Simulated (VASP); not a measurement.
# Ga2Sb2CO in VASP: notebook

The runs below take Ga2Sb2CO through single point, with PBE+D3(BJ).

Program: VASP 6.6.1. These are calculated values, not measurements. Logs are shortened: lines on timing, memory, paths and dates and some standing lists are left out, and cuts for length are marked.

### Step 1. The cell of the first run

The cell holds a slab with vacuum, 6 atoms: a = 4.334 Å, b = 4.334 Å, c = 23.320 Å, α = 90.00°, β = 90.00°, γ = 120.00°.

### Step 2. Single point, PBE+D3(BJ)

Input file INCAR:

```
SYSTEM = Ga2Sb2CO
ALGO = Normal
DIPOL = 0.5 0.5 0.353
EDIFF = 1E-6
ENCUT = 1000
GGA = PE
GGA_COMPAT = .FALSE.
IDIPOL = 3
ISIF = 2
ISMEAR = 0
IVDW = 12
LASPH = .TRUE.
LCHARG = .TRUE.
LDIPOL = .TRUE.
LELF = .TRUE.
LREAL = .FALSE.
LVACPOTAV = .TRUE.
LVHAR = .TRUE.
LWAVE = .FALSE.
NBANDS = 42
NELM = 120
NELMDL = -8
PREC = Accurate
SIGMA = 0.1
```

Input file KPOINTS:

```
k-points
0
G
  6 6 1
  0 0 0
```

Input file POSCAR:

```
Ga2Sb2CO
1.0
    4.3343814621      0.0000000000      0.0000000000
   -2.1671907311      3.7536844559      0.0000000000
    0.0000000000      0.0000000000     23.3197422777
Sb Ga O C
2 2 1 1
Direct
    0.0000000000      0.0000000000      0.1715284823
    0.3333333333      0.6666666667      0.3301590654
    0.3333333333      0.6666666667      0.2094685204
    0.6666666667      0.3333333333      0.3632005095
    1.0000000000      1.0000000000      0.4961350833
    1.0000000000      1.0000000000      0.5454495220
```

Potentials or basis: VASP PAW PBE potentials, release 64 (Sb_d_GW, Ga_d, O_h, C_h).

Launch:

```
cat potpaw_PBE.64/Sb_d_GW/POTCAR potpaw_PBE.64/Ga_d/POTCAR potpaw_PBE.64/O_h/POTCAR potpaw_PBE.64/C_h/POTCAR > POTCAR
mpirun -np 1 vasp_std > vasp.out
```

OUTCAR:

```text
SYSTEM = Ga2Sb2CO
   EDIFF = 1E-6
   ENCUT = 1000
   GGA = PE
   ISIF = 2
   ISMEAR = 0
   IVDW = 12
   LASPH = .TRUE.
   LREAL = .FALSE.
   NELM = 120
   NELMDL = -8
   PREC = Accurate
 IVDW          = 12

 ion  position               nearest neighbor table
   1  0.000  0.000  0.172-   3 2.65   3 2.65   3 2.65
   2  0.333  0.667  0.330-   4 2.62   4 2.62   4 2.62   3 2.81
   3  0.333  0.667  0.209-   1 2.65   1 2.65   1 2.65   2 2.81
   4  0.667  0.333  0.363-   2 2.62   2 2.62   2 2.62
   5  0.000  0.000  0.496-   6 1.15
   6  0.000  0.000  0.545-   5 1.15

  LATTYP: Found a hexagonal cell.
 ALAT       =     4.3343814621
 C/A-ratio  =     5.3801776520

  Lattice vectors:

 A1 = (   4.3343814621,   0.0000000000,   0.0000000000)
 A2 = (  -2.1671907311,   3.7536844559,   0.0000000000)
 A3 = (   0.0000000000,   0.0000000000,  23.3197422777)

Analysis of symmetry for initial positions (statically):
=====================================================================
 Subroutine PRICEL returns:
 Original cell was already a primitive cell.

 Routine SETGRP: Setting up the symmetry group for a
 hexagonal supercell.

 Subroutine GETGRP returns: Found  6 space group operations
 (whereof  6 operations were pure point group operations)
 out of a pool of 24 trial point group operations.

The static configuration has the point symmetry C_3v.

Analysis of symmetry for dynamics (positions and initial velocities):
=====================================================================
 Subroutine PRICEL returns:
 Original cell was already a primitive cell.

 Routine SETGRP: Setting up the symmetry group for a
 hexagonal supercell.

 Subroutine GETGRP returns: Found  6 space group operations
 (whereof  6 operations were pure point group operations)
 out of a pool of 24 trial point group operations.

The dynamic configuration has the point symmetry C_3v.

 Subroutine INISYM returns: Found  6 space group operations
 (whereof  6 operations are pure point group operations),
 and found     1 'primitive' translations

----------------------------------------------------------------------------------------

                                     Primitive cell

  volume of cell :     379.4099

  direct lattice vectors                    reciprocal lattice vectors
     4.334381462  0.000000000  0.000000000     0.230713427  0.133202459  0.000000000
    -2.167190731  3.753684456  0.000000000     0.000000000  0.266404918  0.000000000
     0.000000000  0.000000000 23.319742278     0.000000000  0.000000000  0.042882121

  length of vectors
     4.334381462  4.334381462 23.319742278     0.266404918  0.266404918  0.042882121

  position of ions in fractional coordinates (direct lattice)
     0.000000000  0.000000000  0.171528482
     0.333333333  0.666666667  0.330159065
     0.333333333  0.666666667  0.209468520
     0.666666667  0.333333333  0.363200509
     0.000000000  0.000000000  0.496135083
     0.000000000  0.000000000  0.545449522

  ion indices of the primitive-cell ions
   primitive index   ion index
                 1           1
                 2           2
                 3           3
                 4           4
                 5           5
                 6           6

----------------------------------------------------------------------------------------

 KPOINTS: k-points

Automatic generation of k-mesh.
 Grid dimensions read from file:
 generate k-points for:    6    6    1

 Generating k-lattice:

  Cartesian coordinates                     Fractional coordinates (reciprocal lattice)
     0.038452238  0.022200410  0.000000000     0.166666667  0.000000000  0.000000000
     0.000000000  0.044400820  0.000000000     0.000000000  0.166666667  0.000000000
     0.000000000  0.000000000  0.042882121     0.000000000  0.000000000  1.000000000

  Length of vectors
     0.044400820  0.044400820  0.042882121

  Shift w.r.t. Gamma in fractional coordinates (k-lattice)
     0.000000000  0.000000000  0.000000000

 Subroutine IBZKPT returns following result:
 ===========================================

 Found      7 irreducible k-points:

 Following reciprocal coordinates:
            Coordinates               Weight
  0.000000  0.000000  0.000000      1.000000
  0.166667  0.000000  0.000000      6.000000
  0.333333  0.000000  0.000000      6.000000
  0.500000  0.000000  0.000000      3.000000
  0.166667  0.166667  0.000000      6.000000
  0.333333  0.166667  0.000000     12.000000
  0.333333  0.333333  0.000000      2.000000
   k-points           NKPTS =      7   k-points in BZ     NKDIM =      7   number of bands    NBANDS=     42
   number of dos      NEDOS =    301   number of ions     NIONS =      6
   total plane-waves  NPLWV = 576000
   dimension x,y,z NGX =    48 NGY =   48 NGZ =  250
   dimension x,y,z NGXF=    96 NGYF=   96 NGZF=  500
   ions per type =               2   2   1   1
   NGX,Y,Z   is equivalent  to a cutoff of  18.41, 18.41, 17.82 a.u.
   NGXF,Y,Z  is equivalent  to a cutoff of  36.82, 36.82, 35.64 a.u.
 SYSTEM =  Ga2Sb2CO
   PREC   = accura    normal or accurate (medium, high low for compatibility)
   ISTART =      0    job   : 0-new  1-cont  2-samecut
   ICHARG =      2    charge: 1-file 2-atom 10-const
   ISPIN  =      1    spin polarized calculation?
   LNONCOLLINEAR =      F non collinear calculations
   LSORBIT =      F    spin-orbit coupling
   LASPH  =      T    aspherical Exc in radial PAW
   ENCUT  = 1000.0 eV  73.50 Ry    8.57 a.u.  11.18 11.18 60.13*2*pi/ulx,y,z
   NELM   =    120;   NELMIN=  2; NELMDL= -8     # of ELM steps
   EDIFF  = 0.1E-05   stopping-criterion for ELM
   LREAL  =      F    real-space projection
   EDIFFG = 0.1E-04   stopping-criterion for IOM
   NSW    =      0    number of steps for IOM
   IBRION =     -1    ionic relax: 0-MD 1-quasi-New 2-CG
   NFREE  =      0    steps in history (QN), initial steepest desc. (CG)
   ISIF   =      2    stress and relaxation
   ISYM   =      2    0-nonsym 1-usesym 2-fastsym
   POTIM  = 0.5000    time-step for ionic-motion
   TEBEG  =    0.0;   TEEND  =   0.0 temperature during run
   PSTRESS=    0.0 pullay stress
   NELECT =      66.0000    total number of electrons
   NUPDOWN=      -1.0000    fix difference up-down
   EMIN   =  10.00;   EMAX   =-10.00  energy-range for DOS
   EFERMI =   0.00;   METHOD = LEGACY
   ISMEAR =     0;   SIGMA  =   0.10  broadening in eV -4-tet -1-fermi 0-gaus
   EFERMI_NEDOS =   21; number of points for ismear=-14 and -15
   IALGO  =     38    algorithm
   IMIX   =      4    mixing-type and parameters
     AMIX     =   0.40;   BMIX     =  1.00
     AMIX_MAG =   1.60;   BMIX_MAG =  1.00
  volume/ion in A,a.u.               =      63.23       426.73
  Fermi-wavevector in a.u.,A,eV,Ry     =   0.913875  1.726973 11.363133  0.835167
  Thomas-Fermi vector in A             =   2.038437
   LORBIT       =      0    0 simple, 1 ext, 2 COOP (PROOUT), +10 PAW based schemes
   GGA     = PE    functional components
   LHFCALC =     F    Hartree Fock is set to
   AEXX    =    0.0000 exact exchange contribution
   IVDW    =    12    specifies the selected vdW correction
   LEPSILON=     F    determine dielectric tensor
   LRPA    =     F    only Hartree local field effects (RPA)
 non-spin polarized calculation
 Gauss-broadening in eV      SIGMA  =   0.10
  energy-cutoff  :     1000.00
  volume of cell :      379.41
 maximum number of plane-waves:     27301
 NGX is ok and might be reduce to    48

 number of electron      66.0000005 magnetization

 dipolmoment           0.000000      0.000000     -0.090411 electrons x Angstroem

 Free energy of the ion-electron system (eV)
  ---------------------------------------------------
  ext. energy  EPLUGINS =         0.00000000
  ---------------------------------------------------
  free energy    TOTEN  =       -28.45602961 eV

  energy without entropy =      -28.44959349  energy(sigma->0) =      -28.45281155

 E-fermi :  -1.2461     XC(G=0):  -4.2353

 val. band max:       -1.2573453415   @ k =   0.0000   0.0000   0.0000
 cond. band min:      -1.2324453655   @ k =   0.3333   0.3333   0.0000
 fundamental gap:      0.0248999760
 Fermi energy:        -1.2460619564

 k-point     1 :       0.0000    0.0000    0.0000
  band No.  band energies     occupation
      1     -30.4739      2.00000
      2     -30.4597      2.00000
      3     -30.4597      2.00000
      4     -30.4451      2.00000
      5     -30.4451      2.00000
      6     -29.5148      2.00000
[... 34 lines left out ...]
     41       2.2787      0.00000
     42       2.6577      0.00000

 k-point     2 :       0.1667    0.0000    0.0000
  band No.  band energies     occupation
      1     -30.4732      2.00000
      2     -30.4601      2.00000
      3     -30.4592      2.00000
      4     -30.4452      2.00000
      5     -30.4445      2.00000
      6     -29.5149      2.00000
[... 34 lines left out ...]
     41       2.6250      0.00000
     42       2.7575      0.00000

 k-point     3 :       0.3333    0.0000    0.0000
  band No.  band energies     occupation
      1     -30.4721      2.00000
      2     -30.4607      2.00000
      3     -30.4583      2.00000
      4     -30.4455      2.00000
      5     -30.4431      2.00000
      6     -29.5153      2.00000
[... 34 lines left out ...]
     41       3.5751      0.00000
     42       3.7531      0.00000

 k-point     4 :       0.5000    0.0000    0.0000
  band No.  band energies     occupation
      1     -30.4715      2.00000
      2     -30.4610      2.00000
      3     -30.4580      2.00000
      4     -30.4456      2.00000
      5     -30.4424      2.00000
      6     -29.5155      2.00000
[... 34 lines left out ...]
     41       3.7735      0.00000
     42       4.1516      0.00000

 k-point     5 :       0.1667    0.1667    0.0000
  band No.  band energies     occupation
      1     -30.4723      2.00000
      2     -30.4604      2.00000
      3     -30.4587      2.00000
      4     -30.4453      2.00000
      5     -30.4437      2.00000
      6     -29.5149      2.00000
[... 34 lines left out ...]
     41       2.8891      0.00000
     42       3.2101      0.00000

 k-point     6 :       0.3333    0.1667    0.0000
  band No.  band energies     occupation
      1     -30.4714      2.00000
      2     -30.4607      2.00000
      3     -30.4584      2.00000
      4     -30.4451      2.00000
      5     -30.4430      2.00000
      6     -29.5147      2.00000
[... 34 lines left out ...]
     41       3.5973      0.00000
     42       3.9502      0.00000

 k-point     7 :       0.3333    0.3333    0.0000
  band No.  band energies     occupation
      1     -30.4709      2.00000
      2     -30.4602      2.00000
      3     -30.4589      2.00000
      4     -30.4439      2.00000
      5     -30.4439      2.00000
      6     -29.5134      2.00000
[... 34 lines left out ...]
     41       4.1156      0.00000
     42       4.3896      0.00000

------------------------ aborting loop because EDIFF is reached ----------------------------------------

 Edisp (eV)   -1.00044

 E8    (eV) :    -0.4650

  FORCE on cell =-STRESS in cart. coord.  units (eV):
  Direction    XX          YY          ZZ          XY          YZ          ZX
  --------------------------------------------------------------------------------------
  -------------------------------------------------------------------------------------
  Total      -0.07780    -0.07780    -2.02043     0.00000     0.00000     0.00000
  in kB      -0.32853    -0.32853    -8.53190     0.00000     0.00000     0.00000
  external pressure =       -3.06 kB  Pullay stress =        0.00 kB

 VOLUME and BASIS-vectors are now :
 -----------------------------------------------------------------------------
  energy-cutoff  :     1000.00
  volume of cell :      379.41
      direct lattice vectors                 reciprocal lattice vectors
     4.334381462  0.000000000  0.000000000     0.230713427  0.133202459  0.000000000
    -2.167190731  3.753684456  0.000000000     0.000000000  0.266404918  0.000000000
     0.000000000  0.000000000 23.319742278     0.000000000  0.000000000  0.042882121

 POSITION                                       TOTAL-FORCE (eV/Angst)
 -----------------------------------------------------------------------------------
      0.00000      0.00000      4.00000        -0.000000     -0.000000      0.164464
     -0.00000      2.50246      7.69922         0.000000      0.000000     -0.012012
     -0.00000      2.50246      4.88475        -0.000000      0.000000     -0.140288
      2.16719      1.25123      8.46974         0.000000      0.000000      0.010566
      0.00000      0.00000     11.56974        -0.000000     -0.000000      1.469642
      0.00000      0.00000     12.71974        -0.000000     -0.000000     -1.492373
 -----------------------------------------------------------------------------------
    total drift:                                0.000000     -0.000000     -0.011974

  FREE ENERGIE OF THE ION-ELECTRON SYSTEM (eV)
  ---------------------------------------------------
  free  energy   TOTEN  =       -29.4564711584 eV

  energy  without entropy=      -29.4500350379  energy(sigma->0) =      -29.45325310

 vacuum level on the upper side and lower side of the slab         2.629         3.636
```

Wall time 22 min (1 thread of AMD EPYC 7R43 (Zen 3), shared host); peak memory 1.2 GiB.

What came out:

- Free energy: -29.4565 eV
- Largest force: 1.492 eV/Å
- Band gap on the k mesh: 0.02 eV (least direct gap 0.15 eV)
- Dispersion energy per atom: -0.167 eV

Forces in eV/Å, atoms in the order of the input:
```
Sb   0.000  0.000  0.164
Sb   0.000  0.000 -0.012
Ga   0.000  0.000 -0.140
Ga   0.000  0.000  0.011
O    0.000  0.000  1.470
C    0.000  0.000 -1.492
```

Caveat: spin-orbit coupling is left out, which moves the levels of the heavy elements.

### Step 3. Single point, PBE+D3(BJ)

Input file INCAR:

```
SYSTEM = Ga2Sb2CO
PREC = Accurate
ENCUT = 1000
EDIFF = 1E-6
ISMEAR = 0
SIGMA = 0.1
LREAL = .False.
LASPH = .True.
NELM = 120
ALGO = Normal
ISIF = 2
LWAVE = .False.
LCHARG = .False.
LDIPOL = .True.
IDIPOL = 3
DIPOL = 0.5 0.5 0.353
GGA = PE
IVDW = 12
NBANDS = 42
GGA_COMPAT = .False.
NELMDL = -8
```

Input file KPOINTS:

```
Automatic mesh
0
Gamma
  6 6 1
  0 0 0
```

POSCAR, as its differences from that of step 2:

```diff
@@ -12,3 +12,3 @@
     0.6666666667      0.3333333333      0.3632005095
-    1.0000000000      1.0000000000      0.4961350833
-    1.0000000000      1.0000000000      0.5454495220
+    0.6666666667      0.3333333333      0.4961350833
+    0.6666666667      0.3333333333      0.5454495220
```

Potentials or basis: VASP PAW PBE potentials, release 64 (Sb_d_GW, Ga_d, O_h, C_h).

Launch:

```
cat potpaw_PBE.64/Sb_d_GW/POTCAR potpaw_PBE.64/Ga_d/POTCAR potpaw_PBE.64/O_h/POTCAR potpaw_PBE.64/C_h/POTCAR > POTCAR
mpirun -np 1 vasp_std > vasp.out
```

OUTCAR:

```text
SYSTEM = Ga2Sb2CO
   PREC = Accurate
   ENCUT = 1000
   EDIFF = 1E-6
   ISMEAR = 0
   LREAL = .False.
   LASPH = .True.
   NELM = 120
   ISIF = 2
   GGA = PE
   IVDW = 12
   NELMDL = -8
 IVDW          = 12

 ion  position               nearest neighbor table
   1  0.000  0.000  0.172-   3 2.65   3 2.65   3 2.65
   2  0.333  0.667  0.330-   4 2.62   4 2.62   4 2.62   3 2.81
   3  0.333  0.667  0.209-   1 2.65   1 2.65   1 2.65   2 2.81
   4  0.667  0.333  0.363-   2 2.62   2 2.62   2 2.62
   5  0.667  0.333  0.496-   6 1.15
   6  0.667  0.333  0.545-   5 1.15
[... 511 lines left out ...]
  -------------------------------------------------------------------------------------
  Total       0.09387     0.09387    -1.59189    -0.00000     0.00000     0.00000
  in kB       0.39641     0.39641    -6.72226    -0.00000     0.00000     0.00000
  external pressure =       -1.98 kB  Pullay stress =        0.00 kB

 VOLUME and BASIS-vectors are now :
 -----------------------------------------------------------------------------
  energy-cutoff  :     1000.00
  volume of cell :      379.41
      direct lattice vectors                 reciprocal lattice vectors
     4.334381462  0.000000000  0.000000000     0.230713427  0.133202459  0.000000000
    -2.167190731  3.753684456  0.000000000     0.000000000  0.266404918  0.000000000
     0.000000000  0.000000000 23.319742278     0.000000000  0.000000000  0.042882121

 POSITION                                       TOTAL-FORCE (eV/Angst)
 -----------------------------------------------------------------------------------
      0.00000      0.00000      4.00000         0.000000      0.000000      0.186227
     -0.00000      2.50246      7.69922         0.000000      0.000000      0.043128
     -0.00000      2.50246      4.88475        -0.000000      0.000000     -0.177891
      2.16719      1.25123      8.46974         0.000000     -0.000000     -0.160997
      2.16719      1.25123     11.56974         0.000000     -0.000000      1.588069
      2.16719      1.25123     12.71974        -0.000000      0.000000     -1.478537
 -----------------------------------------------------------------------------------
    total drift:                               -0.000001      0.000000     -0.009087

  FREE ENERGIE OF THE ION-ELECTRON SYSTEM (eV)
  ---------------------------------------------------
  free  energy   TOTEN  =       -29.4118859477 eV

  energy  without entropy=      -29.4053037487  energy(sigma->0) =      -29.40859485

 vacuum level on the upper side and lower side of the slab         2.332         3.861
```

OSZICAR:

```text
N       E                     dE             d eps       ncg     rms          rms(c)
DAV:   1     0.815682747840E+03    0.81568E+03   -0.35434E+04   852   0.134E+04
DAV:   2     0.239216158232E+03   -0.57647E+03   -0.55001E+03  1022   0.257E+03
DAV:   3     0.255836834280E+02   -0.21363E+03   -0.20627E+03  1138   0.404E+02
[... 17 lines left out ...]
DAV:  21    -0.284128724816E+02   -0.29444E-04   -0.97243E-06   640   0.268E-02    0.162E-03
DAV:  22    -0.284128878118E+02   -0.15330E-04   -0.17560E-06   576   0.251E-02    0.836E-04
DAV:  23    -0.284128912558E+02   -0.34440E-05   -0.10019E-06   504   0.183E-02    0.455E-04
DAV:  24    -0.284128924545E+02   -0.11987E-05   -0.39856E-07   480   0.169E-02    0.522E-04
DAV:  25    -0.284128933358E+02   -0.88135E-06   -0.35323E-07   464   0.163E-02
   1 F= -.29411886E+02 E0= -.29408595E+02  d E =-.658220E-02
```

stdout:

```text
POSCAR found type information on POSCAR SbGaO C
 POSCAR found :  4 types and       6 ions
 scaLAPACK will be used
 LDA part: xc-table for (Slater+PW92), standard interpolation
 POSCAR, INCAR and KPOINTS ok, starting setup
 FFT: planning ... GRIDC
 FFT: planning ... GRID_SOFT
 FFT: planning ... GRID
 WAVECAR not read
 entering main loop
```

Run time: 26 min. Hardware: 1 thread of Intel Xeon Platinum 8259CL at 2.50GHz (Skylake/Cascade Lake), shared host; peak memory 1.3 GiB.

Results:

* Free energy: -29.4119 eV
* Largest force: 1.588 eV/Å
* Band gap on the k mesh: 0.06 eV
* Dispersion energy per atom: -0.166 eV

Forces in eV/Å, atoms in the order of the input:
```
Sb   0.000  0.000  0.186
Sb   0.000  0.000  0.043
Ga   0.000  0.000 -0.178
Ga   0.000  0.000 -0.161
O    0.000  0.000  1.588
C    0.000  0.000 -1.479
```

Caveat: spin-orbit coupling is left out, which moves the levels of the heavy elements.
